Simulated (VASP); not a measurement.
# TePt in VASP: single point with PBE+D3(BJ)

Aim: the single point of TePt with PBE+D3(BJ).

Program: VASP 6.6.1. These are calculated values, not measurements. Logs are shortened: lines on timing, memory, paths and dates and some standing lists are left out, and cuts for length are marked.

### 1 The cell of the first run

The cell holds a slab with vacuum, 8 atoms: a = 3.943 Å, b = 3.943 Å, c = 25.572 Å, α = 90.00°, β = 90.00°, γ = 120.00°.

### 2 Single point, PBE+D3(BJ) (layers slid over each other)

INCAR

```
ALGO     = Normal         # electronic algorithm
DIPOL    = 0.5 0.5 0.409
EDIFF    = 1E-6           # SCF threshold, eV
ENCUT    = 400            # plane-wave cutoff, eV
GGA      = PE             # functional
GGA_COMPAT= False        
IDIPOL   = 3            
ISIF     = 2              # what is computed and relaxed
ISMEAR   = 0              # smearing method
IVDW     = 12             # dispersion correction
LASPH    = True           # aspherical terms in the spheres
LCHARG   = False          # write CHGCAR
LDIPOL   = True         
LREAL    = False          # projectors in reciprocal space
LWAVE    = False          # write WAVECAR
NBANDS   = 42             # bands
NELM     = 120            # most SCF steps
NELMDL   = -8           
PREC     = Accurate       # precision mode
SIGMA    = 0.1            # smearing width, eV
```

KPOINTS

```
k-points
0
Gamma
  9 9 1
```

POSCAR

```
TePt
1.0
    3.9425953958      0.0000000000      0.0000000000
   -1.9712976979      3.4143877696      0.0000000000
    0.0000000000      0.0000000000     25.5723228354
Te Pt
4 4
Direct
    0.0000000000      0.0000000000      0.1759714997
    0.0000000000      0.0000000000      0.3338046947
    0.1666666667      0.6666666667      0.4835759934
    0.1666666667      0.6666666667      0.6414091884
    0.6666666667      0.3333333333      0.2255944503
    0.3333333333      0.6666666667      0.2841817441
   -0.5000000000      0.3333333333      0.5331989440
   -0.1666666667      0.0000000000      0.5917862378
```

Potentials or basis: VASP PAW PBE potentials, release 64 (Te, Pt).

On the command line:

```sh
$ cat potpaw_PBE.64/Te/POTCAR potpaw_PBE.64/Pt/POTCAR > POTCAR
$ mpirun -np 1 vasp_std > vasp.out
```

OUTCAR:

```text
EDIFF = 1E-6
   ENCUT = 400
   GGA = PE
   ISIF = 2
   ISMEAR = 0
   IVDW = 12
   LASPH = True
   LREAL = False
   NELM = 120
   NELMDL = -8
   PREC = Accurate
 IVDW          = 12

 ion  position               nearest neighbor table
   1  0.000  0.000  0.176-   5 2.61   5 2.61   5 2.61   6 3.58   6 3.58   6 3.58
   2  0.000  0.000  0.334-   6 2.61   6 2.61   6 2.61   5 3.58   5 3.58   5 3.58
   3  0.167  0.667  0.484-   7 2.61   7 2.61   7 2.61   8 3.58   8 3.58   8 3.58
   4  0.167  0.667  0.641-   8 2.61   8 2.61   8 2.61   7 3.58   7 3.58   7 3.58
   5  0.667  0.333  0.226-   1 2.61   1 2.61   1 2.61   6 2.73   6 2.73   6 2.73   2 3.58   2 3.58
                             2 3.58
   6  0.333  0.667  0.284-   2 2.61   2 2.61   2 2.61   5 2.73   5 2.73   5 2.73   1 3.58   1 3.58
                             1 3.58
   7  0.500  0.333  0.533-   3 2.61   3 2.61   3 2.61   8 2.73   8 2.73   8 2.73   4 3.58   4 3.58
                             4 3.58
   8  0.833  0.000  0.592-   4 2.61   4 2.61   4 2.61   7 2.73   7 2.73   7 2.73   3 3.58   3 3.58
                             3 3.58

  LATTYP: Found a hexagonal cell.
 ALAT       =     3.9425953958
 C/A-ratio  =     6.4861646373

  Lattice vectors:

 A1 = (   3.9425953958,   0.0000000000,   0.0000000000)
 A2 = (  -1.9712976979,   3.4143877696,   0.0000000000)
 A3 = (   0.0000000000,   0.0000000000,  25.5723228354)

Analysis of symmetry for initial positions (statically):
=====================================================================
 Subroutine PRICEL returns:
 Original cell was already a primitive cell.

 Routine SETGRP: Setting up the symmetry group for a
 hexagonal supercell.

 Subroutine GETGRP returns: Found  1 space group operations
 (whereof  1 operations were pure point group operations)
 out of a pool of 24 trial point group operations.

The static configuration has the point symmetry C_1 .

Analysis of symmetry for dynamics (positions and initial velocities):
=====================================================================
 Subroutine PRICEL returns:
 Original cell was already a primitive cell.

 Routine SETGRP: Setting up the symmetry group for a
 hexagonal supercell.

 Subroutine GETGRP returns: Found  1 space group operations
 (whereof  1 operations were pure point group operations)
 out of a pool of 24 trial point group operations.

The dynamic configuration has the point symmetry C_1 .

 Subroutine INISYM returns: Found  1 space group operations
 (whereof  1 operations are pure point group operations),
 and found     1 'primitive' translations

----------------------------------------------------------------------------------------

                                     Primitive cell

  volume of cell :     344.2431

  direct lattice vectors                    reciprocal lattice vectors
     3.942595396  0.000000000  0.000000000     0.253640026  0.146439137  0.000000000
    -1.971297698  3.414387770  0.000000000     0.000000000  0.292878275  0.000000000
     0.000000000  0.000000000 25.572322835     0.000000000  0.000000000  0.039104778

  length of vectors
     3.942595396  3.942595396 25.572322835     0.292878275  0.292878275  0.039104778

  position of ions in fractional coordinates (direct lattice)
     0.000000000  0.000000000  0.175971500
     0.000000000  0.000000000  0.333804695
     0.166666667  0.666666667  0.483575993
     0.166666667  0.666666667  0.641409188
     0.666666667  0.333333333  0.225594450
     0.333333333  0.666666667  0.284181744
     0.500000000  0.333333333  0.533198944
     0.833333333  0.000000000  0.591786238

  ion indices of the primitive-cell ions
   primitive index   ion index
                 1           1
                 2           2
                 3           3
                 4           4
                 5           5
                 6           6
                 7           7
                 8           8

----------------------------------------------------------------------------------------

 KPOINTS: k-points

Automatic generation of k-mesh.
 Grid dimensions read from file:
 generate k-points for:    9    9    1

 Generating k-lattice:

  Cartesian coordinates                     Fractional coordinates (reciprocal lattice)
     0.028182225  0.016271015  0.000000000     0.111111111  0.000000000  0.000000000
     0.000000000  0.032542031  0.000000000     0.000000000  0.111111111  0.000000000
     0.000000000  0.000000000  0.039104778     0.000000000  0.000000000  1.000000000

  Length of vectors
     0.032542031  0.032542031  0.039104778

  Shift w.r.t. Gamma in fractional coordinates (k-lattice)
     0.000000000  0.000000000  0.000000000

 Subroutine IBZKPT returns following result:
 ===========================================

 Found     41 irreducible k-points:

 Following reciprocal coordinates:
            Coordinates               Weight
  0.000000  0.000000  0.000000      1.000000
  0.111111  0.000000  0.000000      2.000000
  0.000000  0.111111  0.000000      2.000000
 -0.111111  0.111111  0.000000      2.000000
  0.222222  0.000000  0.000000      2.000000
  0.000000  0.222222  0.000000      2.000000
[... 16 lines left out ...]
  0.333333  0.111111  0.000000      2.000000
 -0.111111  0.444444  0.000000      2.000000
 [... further k-points ...]
   k-points           NKPTS =     41   k-points in BZ     NKDIM =     41   number of bands    NBANDS=     42
   number of dos      NEDOS =    301   number of ions     NIONS =      8
   total plane-waves  NPLWV = 131712
   dimension x,y,z NGX =    28 NGY =   28 NGZ =  168
   dimension x,y,z NGXF=    56 NGYF=   56 NGZF=  336
   ions per type =               4   4
   NGX,Y,Z   is equivalent  to a cutoff of  11.81, 11.81, 10.92 a.u.
   NGXF,Y,Z  is equivalent  to a cutoff of  23.61, 23.61, 21.84 a.u.
 SYSTEM =  unknown system
   PREC   = accura    normal or accurate (medium, high low for compatibility)
   ISTART =      0    job   : 0-new  1-cont  2-samecut
   ICHARG =      2    charge: 1-file 2-atom 10-const
   ISPIN  =      1    spin polarized calculation?
   LNONCOLLINEAR =      F non collinear calculations
   LSORBIT =      F    spin-orbit coupling
   LASPH  =      T    aspherical Exc in radial PAW
   ENCUT  =  400.0 eV  29.40 Ry    5.42 a.u.   6.43  6.43 41.70*2*pi/ulx,y,z
   NELM   =    120;   NELMIN=  2; NELMDL= -8     # of ELM steps
   EDIFF  = 0.1E-05   stopping-criterion for ELM
   LREAL  =      F    real-space projection
   EDIFFG = 0.1E-04   stopping-criterion for IOM
   NSW    =      0    number of steps for IOM
   IBRION =     -1    ionic relax: 0-MD 1-quasi-New 2-CG
   NFREE  =      0    steps in history (QN), initial steepest desc. (CG)
   ISIF   =      2    stress and relaxation
   ISYM   =      2    0-nonsym 1-usesym 2-fastsym
   POTIM  = 0.5000    time-step for ionic-motion
   TEBEG  =    0.0;   TEEND  =   0.0 temperature during run
   PSTRESS=    0.0 pullay stress
   NELECT =      64.0000    total number of electrons
   NUPDOWN=      -1.0000    fix difference up-down
   EMIN   =  10.00;   EMAX   =-10.00  energy-range for DOS
   EFERMI =   0.00;   METHOD = LEGACY
   ISMEAR =     0;   SIGMA  =   0.10  broadening in eV -4-tet -1-fermi 0-gaus
   EFERMI_NEDOS =   21; number of points for ismear=-14 and -15
   IALGO  =     38    algorithm
   IMIX   =      4    mixing-type and parameters
     AMIX     =   0.40;   BMIX     =  1.00
     AMIX_MAG =   1.60;   BMIX_MAG =  1.00
  volume/ion in A,a.u.               =      43.03       290.38
  Fermi-wavevector in a.u.,A,eV,Ry     =   0.934358  1.765680 11.878212  0.873024
  Thomas-Fermi vector in A             =   2.061154
   LORBIT       =      0    0 simple, 1 ext, 2 COOP (PROOUT), +10 PAW based schemes
   GGA     = PE    functional components
   LHFCALC =     F    Hartree Fock is set to
   AEXX    =    0.0000 exact exchange contribution
   IVDW    =    12    specifies the selected vdW correction
   LEPSILON=     F    determine dielectric tensor
   LRPA    =     F    only Hartree local field effects (RPA)
 non-spin polarized calculation
 Gauss-broadening in eV      SIGMA  =   0.10
  energy-cutoff  :      400.00
  volume of cell :      344.24
 maximum number of plane-waves:      6301
 NGX is ok and might be reduce to    28
   NGX = 13   NGY = 13   NGZ = 83

 dipolmoment           0.000000      0.000000     -0.000007 electrons x Angstroem

 number of electron      64.0000002 magnetization

 dipolmoment           0.000000      0.000000      0.000003 electrons x Angstroem

 Free energy of the ion-electron system (eV)
  ---------------------------------------------------
  ext. energy  EPLUGINS =         0.00000000
  ---------------------------------------------------
  free energy    TOTEN  =       -39.35801485 eV

  energy without entropy =      -39.33657472  energy(sigma->0) =      -39.34729478

 E-fermi :   2.2193     XC(G=0):  -6.4283

 val. band max:        2.2052814583   @ k =   0.3333   0.0000   0.0000
 cond. band min:       2.2293711079   @ k =   0.0000   0.3333   0.0000
 fundamental gap:      0.0240896497
 Fermi energy:         2.2192683925

 k-point     1 :       0.0000    0.0000    0.0000
  band No.  band energies     occupation
      1     -10.4857      2.00000
      2     -10.4298      2.00000
      3      -9.8451      2.00000
      4      -9.7684      2.00000
      5      -3.6425      2.00000
      6      -3.3475      2.00000
[... 34 lines left out ...]
     41       6.9244      0.00000
     42       7.1096      0.00000

 k-point     2 :       0.1111    0.0000    0.0000
  band No.  band energies     occupation
      1     -10.3657      2.00000
      2     -10.3095      2.00000
      3      -9.7726      2.00000
      4      -9.6982      2.00000
      5      -3.5767      2.00000
      6      -3.3185      2.00000
[... 979 lines left out ...]
     41       7.5026      0.00000
     42       7.8335      0.00000

 k-point    24 :      -0.1111    0.4444    0.0000
  band No.  band energies     occupation
      1      -9.3876      2.00000
      2      -9.3512      2.00000
      3      -9.1400      2.00000
      4      -9.1045      2.00000
      5      -3.9466      2.00000
      6      -3.9238      2.00000
[... 34 lines left out ...]
     41       7.5792      0.00000
     42       7.8081      0.00000

 [... further k-points ...]

------------------------ aborting loop because EDIFF is reached ----------------------------------------

 vacuum level on the upper side and lower side of the slab       (xc-potential included)        -0.163        -0.158

 Edisp (eV)   -3.66075

 E8    (eV) :    -1.7275

  FORCE on cell =-STRESS in cart. coord.  units (eV):
  Direction    XX          YY          ZZ          XY          YZ          ZX
  --------------------------------------------------------------------------------------
  -------------------------------------------------------------------------------------
  Total      -0.48262    -0.49973    -1.91357     0.03667    -0.01553     0.02368
  in kB      -2.24623    -2.32582    -8.90614     0.17066    -0.07226     0.11022
  external pressure =       -4.49 kB  Pullay stress =        0.00 kB

 VOLUME and BASIS-vectors are now :
 -----------------------------------------------------------------------------
  energy-cutoff  :      400.00
  volume of cell :      344.24
      direct lattice vectors                 reciprocal lattice vectors
     3.942595396  0.000000000  0.000000000     0.253640026  0.146439137  0.000000000
    -1.971297698  3.414387770  0.000000000     0.000000000  0.292878275  0.000000000
     0.000000000  0.000000000 25.572322835     0.000000000  0.000000000  0.039104778

 POSITION                                       TOTAL-FORCE (eV/Angst)
 -----------------------------------------------------------------------------------
      0.00000      0.00000      4.50000         0.004508      0.000457      0.062320
      0.00000      0.00000      8.53616         0.001944     -0.004447      0.222771
     -0.65710      2.27626     12.36616        -0.011293      0.003013     -0.217056
     -0.65710      2.27626     16.40232         0.004295      0.000571     -0.059304
      1.97130      1.13813      5.76897        -0.005890      0.002927      0.025257
     -0.00000      2.27626      7.26719         0.000906      0.000643     -0.005309
      1.31420      1.13813     13.63514         0.002039     -0.000240     -0.001133
      3.28550      0.00000     15.13335         0.003492     -0.002925     -0.027546
 -----------------------------------------------------------------------------------
    total drift:                               -0.001148     -0.000288     -0.001100

  FREE ENERGIE OF THE ION-ELECTRON SYSTEM (eV)
  ---------------------------------------------------
  free  energy   TOTEN  =       -43.0187602010 eV

  energy  without entropy=      -42.9973200624  energy(sigma->0) =      -43.00804013

 vacuum level on the upper side and lower side of the slab         6.662         6.670
```

It took 23 min on 1 thread of Oxide Virtual Turin-like, shared host; peak memory 0.53 GiB.

Results:

| Item | Value |
| --- | --- |
| Free energy | -43.0188 eV |
| Largest force | 0.223 eV/Å |
| Band gap on the k mesh | zero (bands 32 and 33 overlap by 2.10 eV) |
| Dispersion energy per atom | -0.458 eV |

Forces on the atoms (eV/Å):
```
Te   0.005  0.000  0.062
Te   0.002 -0.004  0.223
Te  -0.011  0.003 -0.217
Te   0.004  0.001 -0.059
Pt  -0.006  0.003  0.025
Pt   0.001  0.001 -0.005
Pt   0.002  0.000 -0.001
Pt   0.003 -0.003 -0.028
```

Levels at points of the mesh, in eV from the Fermi level:
```
           k point  band 30  band 31  band 32  band 33  band 34  band 35
(0.00, 0.00, 0.00)     1.23     1.24     1.27     1.32     2.15     2.57
```

Caveat: the cell differs from its parent crystal (layers slid over each other); spin-orbit coupling is left out, which moves the levels of the heavy elements.

The gap in the log of VASP goes by the Fermi energy; the results here count the filled bands.